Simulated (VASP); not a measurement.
Crystal: HfB.

```
CELL_PARAMETERS angstrom
0.00000 2.31000 2.31000
2.31000 0.00000 2.31000
2.31000 2.31000 0.00000
ATOMIC_POSITIONS crystal
Hf 0.50000 0.50000 0.50000
B 0.00000 0.00000 0.00000
```

- Program: VASP 6.6.1
- Task: relaxation of cell and atoms
- Functional: PBEsol
- Potentials or basis: VASP PAW PBE potentials, release 64 (Hf_pv, B)
- Cutoff: 500 eV
- k mesh: 8 × 8 × 8
- Occupations: gaussian, width 0.1 eV
- Spin: no spin polarisation

At the start: pressure 24.6 GPa; volume 12.33 Å³/atom.

How do energy, volume and symmetry change on relaxing?

Over 4 steps the energy falls by 100.0 meV/atom and the volume is 13.75 Å³/atom (+11.6 %); space group Fm-3m (No. 225, to 0.1 Å) before and after.

The path:
```csv
step,energy change (eV),largest force (eV/Å),pressure (GPa),volume (Å³)
1,0.0000,0.0000,24.64,24.65
2,0.1332,0.0000,-20.67,32.05
3,-0.1997,0.0000,-0.72,27.61
4,-0.1999,0.0000,-0.09,27.51
```

Final structure:
```xyz
2
Lattice="0.0000 2.3960 2.3960 2.3960 0.0000 2.3960 2.3960 2.3960 0.0000" Properties=species:S:1:pos:R:3 pbc="T T T"
Hf    2.3960    2.3960    2.3960
B     0.0000    0.0000    0.0000
```

Caveat: the PAW data sets were made with another functional, which shifts forces and pressure a little; an odd number of electrons without spin polarisation forces a metal; a magnetic or distorted state may lie lower.

The PBEsol cell relaxation behind this (2 atoms in its input) took 26 s of wall time on one MPI rank of Intel Xeon 8481C. The command was `mpirun -np 1 vasp_std > vasp.out`. The host was shared with other jobs.
